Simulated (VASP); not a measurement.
# Si8HO16 (a cell with a defect) in VASP: a series of runs

Si8HO16 (a cell with a defect) is run at these levels: PBE+D4; tasks: single point.

Everything below comes from runs of VASP 6.6.1. Logs are shortened: lines on timing, memory, paths and dates and some standing lists are left out, and cuts for length are marked.

### 1 The cell of the first run

The cell holds a defect, 50 atoms: a = 9.964 Å, b = 9.964 Å, c = 6.963 Å, α = 90.00°, β = 90.00°, γ = 90.00°.

### 2 Single point, PBE+D4

The input, INCAR:

```
SYSTEM = Si8HO16
PREC = Accurate
ENCUT = 520
EDIFF = 1E-6
ISMEAR = 0
SIGMA = 0.02
LREAL = Auto
LASPH = .TRUE.
NELM = 120
ALGO = Normal
ISIF = 2
LWAVE = .FALSE.
LCHARG = .FALSE.
GGA = PE
IVDW = 13
NBANDS = 160
GGA_COMPAT = .FALSE.
```

The input, KPOINTS:

```
regular mesh
0
G
  1 1 2
  0 0 0
```

The input, POSCAR:

```
Si8HO16
1.0
    9.9640000000      0.0000000000      0.0000000000
    0.0000000000      9.9640000000      0.0000000000
    0.0000000000      0.0000000000      6.9630000000
Si O H
16 32 2
Direct
    0.1506395200      0.1506395200      0.0000000000
    0.0974646900      0.3987570900      0.2640236700
    0.3527322600      0.3527322600      0.5000000000
    0.3987570900      0.0974646900      0.7359763300
    0.1464893500      0.6403929100      0.9962370800
    0.0944306000      0.8908652200      0.2390843400
    0.3422302600      0.8391275300      0.4956481500
    0.4025021700      0.5948549500      0.7580892000
    0.6403929100      0.1464893500      0.0037629200
    0.5948549500      0.4025021700      0.2419108000
    0.8391275300      0.3422302600      0.5043518500
    0.8908652200      0.0944306000      0.7609156600
    0.6561097000      0.6561097000      0.0000000000
    0.5955967400      0.9005644700      0.2558786800
    0.8484063400      0.8484063400      0.5000000000
    0.9005644700      0.5955967400      0.7441213200
    0.1287337500      0.0421453200      0.1696319400
    0.1957050700      0.3798273300      0.4487402100
    0.3929239100      0.4392111100      0.6897039500
    0.3001828800      0.1375242500      0.9119246200
    0.3798273300      0.1957050700      0.5512597900
    0.4392111100      0.3929239100      0.3102960500
    0.1375242500      0.3001828800      0.0880753800
    0.0421453200      0.1287337500      0.8303680600
    0.1080272300      0.5514782000      0.1840836800
    0.1888087100      0.8493861700      0.4195847900
    0.3691822200      0.9440088500      0.6701061500
    0.3041032900      0.6205297500      0.9412935800
    0.3632761600      0.6879190100      0.5755260600
    0.4418169200      0.8667509400      0.3154064800
    0.1183202500      0.7959686700      0.0526693000
    0.0575679600      0.6025790300      0.8076677700
    0.6025790300      0.0575679600      0.1923322300
    0.6879190100      0.3632761600      0.4244739400
    0.8667509400      0.4418169200      0.6845935200
    0.7959686700      0.1183202500      0.9473307000
    0.8493861700      0.1888087100      0.5804152100
    0.9440088500      0.3691822200      0.3298938500
    0.6205297500      0.3041032900      0.0587064200
    0.5514782000      0.1080272300      0.8159163200
    0.6260982400      0.5562391700      0.1791672500
    0.6921367100      0.8720022700      0.4401481500
    0.8841265000      0.9396707800      0.6872777900
    0.8100544500      0.6379962700      0.9285106600
    0.8720022700      0.6921367100      0.5598518500
    0.9396707800      0.8841265000      0.3127222100
    0.6379962700      0.8100544500      0.0714893400
    0.5562391700      0.6260982400      0.8208327500
    0.1197562700      0.1247785500      0.5651474900
    0.1247785500      0.1197562700      0.4348525100
```

Potentials or basis: VASP PAW PBE potentials, release 64 (Si, O, H).

Command:

```
> cat potpaw_PBE.64/Si/POTCAR potpaw_PBE.64/O/POTCAR potpaw_PBE.64/H/POTCAR > POTCAR
> mpirun -np 1 vasp_std > vasp.out
```

OUTCAR:

```text
SYSTEM = Si8HO16
   PREC = Accurate
   ENCUT = 520
   EDIFF = 1E-6
   ISMEAR = 0
   LREAL = Auto
   LASPH = .TRUE.
   NELM = 120
   ISIF = 2
   GGA = PE
   IVDW = 13

 ion  position               nearest neighbor table
   1  0.151  0.151  0.000-  17 1.62  24 1.62  23 1.62  20 1.62   2 3.13   4 3.13   6 3.13  12 3.13

   2  0.097  0.399  0.264-  23 1.62  38 1.62  25 1.62  18 1.63   3 3.06   5 3.08  11 3.12   1 3.13

   3  0.353  0.353  0.500-  19 1.63  22 1.63  21 1.63  18 1.63   8 3.05  10 3.05   2 3.06   4 3.06

   4  0.399  0.097  0.736-  20 1.62  27 1.62  40 1.62  21 1.63   3 3.06   9 3.08   7 3.12   1 3.13

   5  0.146  0.640  0.996-  31 1.62  25 1.63  32 1.63  28 1.63  16 3.05   6 3.06   8 3.08   2 3.08

   6  0.094  0.891  0.239-  17 1.62  26 1.62  31 1.62  46 1.63   5 3.06  15 3.08   7 3.09   1 3.13

   7  0.342  0.839  0.496-  29 1.62  26 1.62  30 1.62  27 1.62  14 3.09   6 3.09   8 3.10   4 3.12

   8  0.403  0.595  0.758-  29 1.62  48 1.62  19 1.63  28 1.63   3 3.05   5 3.08  13 3.10   7 3.10

   9  0.640  0.146  0.004-  36 1.62  40 1.63  33 1.63  39 1.63  14 3.05  12 3.06  10 3.08   4 3.08

  10  0.595  0.403  0.242-  34 1.62  41 1.62  22 1.63  39 1.63   3 3.05   9 3.08  13 3.10  11 3.10

  11  0.839  0.342  0.504-  34 1.62  37 1.62  35 1.62  38 1.62  16 3.09  12 3.09  10 3.10   2 3.12

  12  0.891  0.094  0.761-  24 1.62  37 1.62  36 1.62  43 1.63   9 3.06  15 3.08  11 3.09   1 3.13

  13  0.656  0.656  0.000-  44 1.62  47 1.62  41 1.62  48 1.62  14 3.08  16 3.08   8 3.10  10 3.10

  14  0.596  0.901  0.256-  30 1.62  47 1.62  33 1.63  42 1.63   9 3.05  13 3.08  15 3.08   7 3.09

  15  0.848  0.848  0.500-  42 1.63  45 1.63  43 1.63  46 1.63   6 3.08  12 3.08  14 3.08  16 3.08

  16  0.901  0.596  0.744-  35 1.62  44 1.62  32 1.63  45 1.63   5 3.05  13 3.08  15 3.08  11 3.09

  17  0.129  0.042  0.170-   1 1.62   6 1.62
  18  0.196  0.380  0.449-   2 1.63   3 1.63
  19  0.393  0.439  0.690-   8 1.63   3 1.63
  20  0.300  0.138  0.912-   1 1.62   4 1.62
  21  0.380  0.196  0.551-   4 1.63   3 1.63
  22  0.439  0.393  0.310-  10 1.63   3 1.63
[... 24 lines left out ...]
  47  0.638  0.810  0.071-  13 1.62  14 1.62
  48  0.556  0.626  0.821-   8 1.62  13 1.62
  49  0.120  0.125  0.565-
  50  0.125  0.120  0.435-

  LATTYP: Found a simple tetragonal cell.
 ALAT       =     9.9640000000
 C/A-ratio  =     0.6988157367

  Lattice vectors:

 A1 = (   9.9640000000,   0.0000000000,   0.0000000000)
 A2 = (   0.0000000000,   9.9640000000,   0.0000000000)
 A3 = (   0.0000000000,   0.0000000000,   6.9630000000)

Analysis of symmetry for initial positions (statically):
=====================================================================
 Subroutine PRICEL returns:
 Original cell was already a primitive cell.

 Routine SETGRP: Setting up the symmetry group for a
 simple tetragonal supercell.

 Subroutine GETGRP returns: Found  2 space group operations
 (whereof  2 operations were pure point group operations)
 out of a pool of 16 trial point group operations.

The static configuration has the point symmetry C_2 .

Analysis of symmetry for dynamics (positions and initial velocities):
=====================================================================
 Subroutine PRICEL returns:
 Original cell was already a primitive cell.

 Routine SETGRP: Setting up the symmetry group for a
 simple tetragonal supercell.

 Subroutine GETGRP returns: Found  2 space group operations
 (whereof  2 operations were pure point group operations)
 out of a pool of 16 trial point group operations.

The dynamic configuration has the point symmetry C_2 .

 Subroutine INISYM returns: Found  2 space group operations
 (whereof  2 operations are pure point group operations),
 and found     1 'primitive' translations

----------------------------------------------------------------------------------------

                                     Primitive cell

  volume of cell :     691.2957

  direct lattice vectors                    reciprocal lattice vectors
     9.964000000  0.000000000  0.000000000     0.100361301  0.000000000  0.000000000
     0.000000000  9.964000000  0.000000000     0.000000000  0.100361301  0.000000000
     0.000000000  0.000000000  6.963000000     0.000000000  0.000000000  0.143616257

  length of vectors
     9.964000000  9.964000000  6.963000000     0.100361301  0.100361301  0.143616257

  position of ions in fractional coordinates (direct lattice)
     0.150639520  0.150639520  0.000000000
     0.097464690  0.398757090  0.264023670
     0.352732260  0.352732260  0.500000000
     0.398757090  0.097464690  0.735976330
     0.146489350  0.640392910  0.996237080
     0.094430600  0.890865220  0.239084340
[... 42 lines left out ...]
     0.119756270  0.124778550  0.565147490
     0.124778550  0.119756270  0.434852510

  ion indices of the primitive-cell ions
   primitive index   ion index
                 1           1
                 2           2
                 3           3
                 4           4
                 5           5
                 6           6
[... 42 lines left out ...]
                49          49
                50          50

----------------------------------------------------------------------------------------

 KPOINTS: regular mesh

Automatic generation of k-mesh.
 Grid dimensions read from file:
 generate k-points for:    1    1    2

 Generating k-lattice:

  Cartesian coordinates                     Fractional coordinates (reciprocal lattice)
     0.100361301  0.000000000  0.000000000     1.000000000  0.000000000  0.000000000
     0.000000000  0.100361301  0.000000000     0.000000000  1.000000000  0.000000000
     0.000000000  0.000000000  0.071808129     0.000000000  0.000000000  0.500000000

  Length of vectors
     0.100361301  0.100361301  0.071808129

  Shift w.r.t. Gamma in fractional coordinates (k-lattice)
     0.000000000  0.000000000  0.000000000

 Subroutine IBZKPT returns following result:
 ===========================================

 Found      2 irreducible k-points:

 Following reciprocal coordinates:
            Coordinates               Weight
  0.000000  0.000000  0.000000      1.000000
  0.000000  0.000000  0.500000      1.000000
   k-points           NKPTS =      2   k-points in BZ     NKDIM =      2   number of bands    NBANDS=    160
   number of dos      NEDOS =    301   number of ions     NIONS =     50
   total plane-waves  NPLWV = 345600
   dimension x,y,z NGX =    80 NGY =   80 NGZ =   54
   dimension x,y,z NGXF=   160 NGYF=  160 NGZF=  108
   ions per type =              16  32   2
   NGX,Y,Z   is equivalent  to a cutoff of  13.35, 13.35, 12.89 a.u.
   NGXF,Y,Z  is equivalent  to a cutoff of  26.70, 26.70, 25.79 a.u.
 SYSTEM =  Si8HO16
   PREC   = accura    normal or accurate (medium, high low for compatibility)
   ISTART =      0    job   : 0-new  1-cont  2-samecut
   ICHARG =      2    charge: 1-file 2-atom 10-const
   ISPIN  =      1    spin polarized calculation?
   LNONCOLLINEAR =      F non collinear calculations
   LSORBIT =      F    spin-orbit coupling
   LASPH  =      T    aspherical Exc in radial PAW
   ENCUT  =  520.0 eV  38.22 Ry    6.18 a.u.  18.53 18.53 12.95*2*pi/ulx,y,z
   NELM   =    120;   NELMIN=  2; NELMDL= -5     # of ELM steps
   EDIFF  = 0.1E-05   stopping-criterion for ELM
   LREAL  =      T    real-space projection
   EDIFFG = 0.1E-04   stopping-criterion for IOM
   NSW    =      0    number of steps for IOM
   IBRION =     -1    ionic relax: 0-MD 1-quasi-New 2-CG
   NFREE  =      0    steps in history (QN), initial steepest desc. (CG)
   ISIF   =      2    stress and relaxation
   ISYM   =      2    0-nonsym 1-usesym 2-fastsym
   POTIM  = 0.5000    time-step for ionic-motion
   TEBEG  =    0.0;   TEEND  =   0.0 temperature during run
   PSTRESS=    0.0 pullay stress
   NELECT =     258.0000    total number of electrons
   NUPDOWN=      -1.0000    fix difference up-down
   EMIN   =  10.00;   EMAX   =-10.00  energy-range for DOS
   EFERMI =   0.00;   METHOD = LEGACY
   ISMEAR =     0;   SIGMA  =   0.02  broadening in eV -4-tet -1-fermi 0-gaus
   EFERMI_NEDOS =   21; number of points for ismear=-14 and -15
   IALGO  =     38    algorithm
   IMIX   =      4    mixing-type and parameters
     AMIX     =   0.40;   BMIX     =  1.00
     AMIX_MAG =   1.60;   BMIX_MAG =  1.00
  volume/ion in A,a.u.               =      13.83        93.30
  Fermi-wavevector in a.u.,A,eV,Ry     =   1.178673  2.227370 18.902177  1.389271
  Thomas-Fermi vector in A             =   2.314998
   LORBIT       =      0    0 simple, 1 ext, 2 COOP (PROOUT), +10 PAW based schemes
   GGA     = PE    functional components
   LHFCALC =     F    Hartree Fock is set to
   AEXX    =    0.0000 exact exchange contribution
   IVDW    =    13    specifies the selected vdW correction
   LEPSILON=     F    determine dielectric tensor
   LRPA    =     F    only Hartree local field effects (RPA)
 non-spin polarized calculation
 Gauss-broadening in eV      SIGMA  =   0.02
  energy-cutoff  :      520.00
  volume of cell :      691.30
 maximum number of plane-waves:     18626
 NGX is ok and might be reduce to    80

 number of electron     257.9999966 magnetization

 Free energy of the ion-electron system (eV)
  ---------------------------------------------------
  ext. energy  EPLUGINS =         0.00000000
  ---------------------------------------------------
  free energy    TOTEN  =      -385.47969289 eV

  energy without entropy =     -385.47969289  energy(sigma->0) =     -385.47969289

 E-fermi :   0.3247     XC(G=0):  -8.5115

 val. band max:        0.1923469123   @ k =   0.0000   0.0000   0.5000
 cond. band min:       5.8831554529   @ k =   0.0000   0.0000   0.0000
 fundamental gap:      5.6908085407
 Fermi energy:         0.3247389432

 k-point     1 :       0.0000    0.0000    0.0000
  band No.  band energies     occupation
      1     -19.2306      2.00000
      2     -18.8182      2.00000
      3     -18.7857      2.00000
      4     -18.7765      2.00000
      5     -18.7680      2.00000
      6     -18.3521      2.00000
[... 133 lines left out ...]
    140       8.9858      0.00000
    141       9.0226      0.00000

 k-point     2 :       0.0000    0.0000    0.5000
  band No.  band energies     occupation
      1     -19.0021      2.00000
      2     -18.9719      2.00000
      3     -18.8123      2.00000
      4     -18.7750      2.00000
      5     -18.7740      2.00000
      6     -18.7571      2.00000
[... 133 lines left out ...]
    140       9.1629      0.00000
    141       9.2080      0.00000
 [bands above 141 left out]

------------------------ aborting loop because EDIFF is reached ----------------------------------------

  DFT-D4 for vdW energy calculation

  Edisp (eV):   -7.29041

  FORCE on cell =-STRESS in cart. coord.  units (eV):
  Direction    XX          YY          ZZ          XY          YZ          ZX
  --------------------------------------------------------------------------------------
  -------------------------------------------------------------------------------------
  Total       2.12517     2.12517    -1.67960     0.31900     0.38900    -0.38900
  in kB       4.92539     4.92539    -3.89271     0.73932     0.90156    -0.90156
  external pressure =        1.99 kB  Pullay stress =        0.00 kB

 VOLUME and BASIS-vectors are now :
 -----------------------------------------------------------------------------
  energy-cutoff  :      520.00
  volume of cell :      691.30
      direct lattice vectors                 reciprocal lattice vectors
     9.964000000  0.000000000  0.000000000     0.100361301  0.000000000  0.000000000
     0.000000000  9.964000000  0.000000000     0.000000000  0.100361301  0.000000000
     0.000000000  0.000000000  6.963000000     0.000000000  0.000000000  0.143616257

 POSITION                                       TOTAL-FORCE (eV/Angst)
 -----------------------------------------------------------------------------------
      1.50097      1.50097      0.00000         0.114008      0.114008      0.000000
      0.97114      3.97322      1.83840        -0.032946      0.055788      0.072716
      3.51462      3.51462      3.48150        -0.036389     -0.036389      0.000000
      3.97322      0.97114      5.12460         0.055788     -0.032946     -0.072716
      1.45962      6.38087      6.93680         0.036874      0.011321     -0.016026
      0.94091      8.87658      1.66474        -0.064994     -0.064971      0.061901
[... 42 lines left out ...]
      1.19325      1.24329      3.93512         0.185383     -0.191442     -3.397515
      1.24329      1.19325      3.02788        -0.191442      0.185383      3.397515
 -----------------------------------------------------------------------------------
    total drift:                                0.011261      0.011262     -0.000000

  FREE ENERGIE OF THE ION-ELECTRON SYSTEM (eV)
  ---------------------------------------------------
  free  energy   TOTEN  =      -392.7701031948 eV

  energy  without entropy=     -392.7701031948  energy(sigma->0) =     -392.77010319
```

It took 13 min on 1 thread of Oxide Virtual Turin-like, shared host; peak memory 0.71 GiB.

What came out:

- Free energy: -392.7701 eV
- Pressure: 0.2 GPa
- Largest force: 3.408 eV/Å
- Band gap on the k mesh: 5.69 eV
- Dispersion energy per atom: -0.146 eV

Forces on the atoms (eV/Å):
```
Si   0.114  0.114  0.000
Si  -0.033  0.056  0.073
Si  -0.036 -0.036  0.000
Si   0.056 -0.033 -0.073
Si   0.037  0.011 -0.016
Si  -0.065 -0.065  0.062
Si  -0.048 -0.040  0.011
Si   0.032 -0.046  0.006
Si   0.011  0.037  0.016
Si  -0.046  0.032 -0.006
Si  -0.040 -0.048 -0.011
Si  -0.065 -0.065 -0.062
Si   0.040  0.040  0.000
Si  -0.023  0.039  0.002
Si  -0.036 -0.036  0.000
Si   0.039 -0.023 -0.002
O    0.004  0.009 -0.050
O    0.011  0.038 -0.015
O    0.001  0.004  0.003
O   -0.029 -0.005  0.010
O    0.038  0.011  0.015
O    0.004  0.001 -0.003
O   -0.005 -0.029 -0.010
O    0.009  0.004  0.050
O    0.005  0.005 -0.010
O   -0.002 -0.015 -0.028
O    0.006 -0.005  0.001
O   -0.003  0.001  0.000
O    0.004  0.002  0.003
O    0.003  0.000  0.002
O    0.000  0.022  0.004
O    0.001  0.003  0.003
O    0.003  0.001 -0.003
O    0.002  0.004 -0.003
O    0.000  0.003 -0.002
O    0.022  0.000 -0.004
O   -0.015 -0.002  0.028
O   -0.005  0.006 -0.001
O    0.001 -0.003  0.000
O    0.005  0.005  0.010
O    0.001  0.000 -0.004
O    0.001 -0.001  0.000
O    0.001  0.006  0.011
O    0.001  0.000 -0.008
O   -0.001  0.001  0.000
O    0.006  0.001 -0.011
O    0.000  0.001  0.008
O    0.000  0.001  0.004
H    0.185 -0.191 -3.398
H   -0.191  0.185  3.398
```

Stress tensor (GPa, compression positive):
```
 0.49  0.07 -0.09
 0.07  0.49  0.09
-0.09  0.09 -0.39
```

Levels at points of the mesh, in eV from the valence-band top:
| k point | band 127 | band 128 | band 129 | band 130 | band 131 | band 132 |
| --- | --- | --- | --- | --- | --- | --- |
| (0.00, 0.00, 0.00) | -0.38 | -0.14 | -0.07 | 5.69 | 7.52 | 7.56 |
| (0.00, 0.00, 0.50) | -0.20 | -0.20 | 0.00 | 6.73 | 6.97 | 7.65 |

Caveat: the k points lie up to 0.63 Å⁻¹ apart.

[end of part 1 of 2]
